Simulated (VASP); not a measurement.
Wanted: the native input for a VASP 6.6.1 run.

```yaml
Task: single point
Functional: LDA
Potentials_or_basis: VASP PAW LDA potentials, release 64 (Ga_d, O_h)
Cutoff: 1340 eV
k_mesh: 6 × 6 × 6
Occupations: fermi-dirac, width 0.02 eV
Spin: no spin polarisation
Dipole_correction: no
Further_INCAR_settings: ALGO = Normal; EDIFF = 1e-06; NBANDS = 55
```

The structure of Ga2O3 lies in POSCAR:

```
Ga2O3
1.0
    2.4750098428      1.4289475990      4.4354228526
   -2.4750098428      1.4289475990      4.4354228526
    0.0000000000     -2.8578951979      4.4354228526
Ga O
4 6
Direct
    0.3557625119      0.3557625119      0.3557625119
    0.1442374881      0.1442374881      0.1442374881
    0.6442374881      0.6442374881      0.6442374881
    0.8557625119      0.8557625119      0.8557625119
    0.5527883085      0.9472116915      0.2500000000
    0.2500000000      0.5527883085      0.9472116915
    0.9472116915      0.2500000000      0.5527883085
    0.4472116915      0.0527883085      0.7500000000
    0.7500000000      0.4472116915      0.0527883085
    0.0527883085      0.7500000000      0.4472116915
```

One way to write it, as run:

INCAR

```
PREC = Accurate
ENCUT = 1340
EDIFF = 1E-6
ISMEAR = -1
SIGMA = 0.02
LREAL = False
LASPH = True
NELM = 120
ALGO = Normal
ISIF = 2
LWAVE = False
LCHARG = False
NBANDS = 55
GGA_COMPAT = False
```

KPOINTS

```
Automatic mesh
0
Gamma
  6 6 6
```

Potentials or basis: VASP PAW LDA potentials, release 64 (Ga_d, O_h).

Command:

```sh
$ cat potpaw_LDA.64/Ga_d/POTCAR potpaw_LDA.64/O_h/POTCAR > POTCAR
$ mpirun -np 1 vasp_std > vasp.out
```

Results of the run:

```
Pressure               : 1.7 GPa
Largest force          : 0.022 eV/Å
Band gap on the k mesh : 3.06 eV (least direct gap 3.34 eV)
```

It took 13 min on 1 thread of Intel(R) Xeon(R) Platinum 8488C (Sapphire Rapids) (shared host), peak memory 0.74 GiB.
